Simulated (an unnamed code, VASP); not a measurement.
## Two plane-wave programs on BaNbI6

```
CELL_PARAMETERS angstrom
0.00000 6.20964 6.20964
6.20964 0.00000 6.20964
6.20964 6.20964 0.00000
ATOMIC_POSITIONS crystal
Ba 0.00000 0.00000 0.00000
Nb 0.50000 0.50000 0.50000
I 0.72510 0.27490 0.27490
I 0.27490 0.72510 0.27490
I 0.27490 0.27490 0.72510
I 0.27490 0.72510 0.72510
I 0.72510 0.27490 0.72510
I 0.72510 0.72510 0.27490
```

Alike in both runs: functional PBE; k mesh 2 × 2 × 2; occupations gaussian, width 0.1 eV; no spin polarisation.

The unnamed code relaxed the structure, and its values are those at the end. VASP's run is a single point on that final structure, the one shown.

|  | VASP | unnamed code |
| --- | --- | --- |
| version | VASP 6.6.1 | unnamed code |
| potentials or method | VASP PAW PBE potentials, release 64 (Ba_sv, Nb_sv, I) | scalar-relativistic, plane waves, PAW |
| plane-wave cutoff (eV) | 520 | 420 |
| valence electrons in the cell | 65 | 125 |

```tsv
	VASP	unnamed code	unnamed code less VASP
gap on the k mesh at the Fermi level (eV)	none	none	-
pressure (GPa)	0.1	0.0	-0.06
rms of the force components (eV/Å)	0.022	0.001	-0.0218
```

A gap of «none» marks a metal or a gap that the smearing closes. With one functional, cell and mesh, what is left measures potentials, basis and numerics. VASP's potentials hold 65 valence electrons a cell and the unnamed code's 125, so a difference there can come from the potentials and not from the codes.

The k mesh is coarse, so the values compare programs but aren't converged. Neither program's run includes spin-orbit coupling.

How long it took:

|  | unnamed code | VASP |
| --- | --- | --- |
| wall time | 95 s | not given |
| run on | 1 thread | 1 core |
| processor | AMD EPYC 7R43 (Zen 3) | virtual AMD Turin |
| launch command | `dft run input.yaml --threads 1 --pin off --max-ram 2048MiB --backend cpu --events-out ev --progress --plain --runs-dir out` | `mpirun -np 1 vasp_std > vasp.out` |

Each time is that of a single run on a host shared with other jobs, which can slow it. The unnamed code's time covers its whole relaxation, of 7 steps. The unnamed code was a development build.
